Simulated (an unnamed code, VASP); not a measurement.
# One calculation of Cu, two programs

```xyz
27
Lattice="0.0000 5.3455 5.3455 5.3455 0.0000 5.3455 5.3455 5.3455 0.0000" Properties=species:S:1:pos:R:3 pbc="T T T"
Cu    0.0000    0.0000    0.0000
Cu    1.7818    1.7818    0.0000
Cu    3.5636    3.5636    0.0000
Cu    1.7818    0.0000    1.7818
Cu    3.5636    1.7818    1.7818
Cu    5.3455    3.5636    1.7818
Cu    3.5636    0.0000    3.5636
Cu    5.3455    1.7818    3.5636
Cu    7.1273    3.5636    3.5636
Cu    0.0000    1.7818    1.7818
Cu    1.7818    3.5636    1.7818
Cu    3.5636    5.3455    1.7818
Cu    1.7818    1.7818    3.5636
Cu    3.5636    3.5636    3.5636
Cu    5.3455    5.3455    3.5636
Cu    3.5636    1.7818    5.3455
Cu    5.3455    3.5636    5.3455
Cu    7.1273    5.3455    5.3455
Cu    0.0000    3.5636    3.5636
Cu    1.7818    5.3455    3.5636
Cu    3.5636    7.1273    3.5636
Cu    1.7818    3.5636    5.3455
Cu    3.5636    5.3455    5.3455
Cu    5.3455    7.1273    5.3455
Cu    3.5636    3.5636    7.1273
Cu    5.3455    5.3455    7.1273
Cu    7.1273    7.1273    7.1273
```

Alike in both runs: task single point; functional PBEsol; k mesh 4 × 4 × 4; occupations methfessel-paxton of order 1, width 0.1 eV; no spin polarisation.

```csv
,VASP,unnamed code
version,VASP 6.6.1,unnamed code
potentials or method,"VASP PAW PBE potentials, release 64 (Cu)","scalar-relativistic, plane waves, PAW"
plane-wave cutoff (eV),520,420
valence electrons in the cell,297,513
```

|  | VASP | unnamed code | unnamed code less VASP |
| --- | --- | --- | --- |
| gap on the k mesh at the Fermi level (eV) | none | none | - |
| pressure (GPa) | 0.6 | -0.1 | -0.66 |

VASP's potentials were made for PBE, not for PBEsol. A gap of «none» marks a metal or a gap that the smearing closes. With one functional, cell and mesh, what is left measures potentials, basis and numerics. VASP's potentials hold 297 valence electrons a cell and the unnamed code's 513, so a difference there can come from the potentials and not from the codes.

Time and hardware:

|  | VASP | unnamed code |
| --- | --- | --- |
| wall time | not given | 4.5 s |
| run on | 1 core | 8 threads |
| processor | Intel Xeon 6975P-C (Granite Rapids) | Intel Xeon 6975P-C (Granite Rapids) |
| launch command | `mpirun -np 1 vasp_std > vasp.out` | `dft run input.yaml --threads 8 --pin off --max-ram 24576MiB --backend cpu --events-out ev --progress --plain --runs-dir out` |

Each run was timed once on a host shared with other jobs, which can slow it. A time includes anything else that the run computed. The unnamed code was a development build.
